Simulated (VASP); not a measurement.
A run of VASP 6.6.1 is set up as follows.

Contents of INCAR:

```
SYSTEM = InP
PREC = Accurate ; ENCUT = 500
EDIFF = 1E-7 ; ISMEAR = 0
SIGMA = 0.02 ; LREAL = .False.
LASPH = .True. ; NELM = 120
ALGO = Normal ; ISIF = 3
LWAVE = .False. ; LCHARG = .False.
GGA = PE ; IBRION = 2
NSW = 100 ; EDIFFG = -0.002
GGA_COMPAT = .False. ; NELMIN = 4
```

File KPOINTS:

```
regular mesh
0
Gamma
  10 10 10
  0 0 0
```

The input POSCAR:

```
InP
1.0
    0.0000000000      2.9799784712      2.9799784712
    2.9799784712      0.0000000000      2.9799784712
    2.9799784712      2.9799784712      0.0000000000
In P
1 1
Direct
    0.0000000000      0.0000000000      0.0000000000
    0.2500000000      0.2500000000      0.2500000000
```

Potentials or basis: VASP PAW PBE potentials, release 64 (In_d, P).

Run with:

```sh
$ cat potpaw_PBE.64/In_d/POTCAR potpaw_PBE.64/P/POTCAR > POTCAR
$ mpirun -np 1 vasp_std > vasp.out
```

Task: Estimate the relaxed volume.

Result: 26.44 Å³/atom.

Task: Estimate the space group after relaxing (to 0.1 Å).

Result: F-43m (No. 216).

Task: Predict the band gap on the k mesh.

Result: 0.44 eV.

Task: Predict the relaxed cell.

Result: a = 4.213 Å, b = 4.213 Å, c = 4.213 Å, α = 60.00°, β = 60.00°, γ = 60.00°.

Final structure:
```
In P
1.0
     0.00000    2.97895    2.97895
     2.97895    0.00000    2.97895
     2.97895    2.97895    0.00000
In P
1 1
Cartesian
  0.0000 0.0000 0.0000
  1.4895 1.4895 1.4895
```

Caveat: semilocal functionals underestimate gaps, and a narrow one can read as zero; spin-orbit coupling is left out, which moves the levels of the heavy elements.

Run time: the PBE cell relaxation behind this (2 atoms in its input) took 66 s of wall time on one MPI rank of Intel Xeon 8481C. The host was shared, so the time is rough.
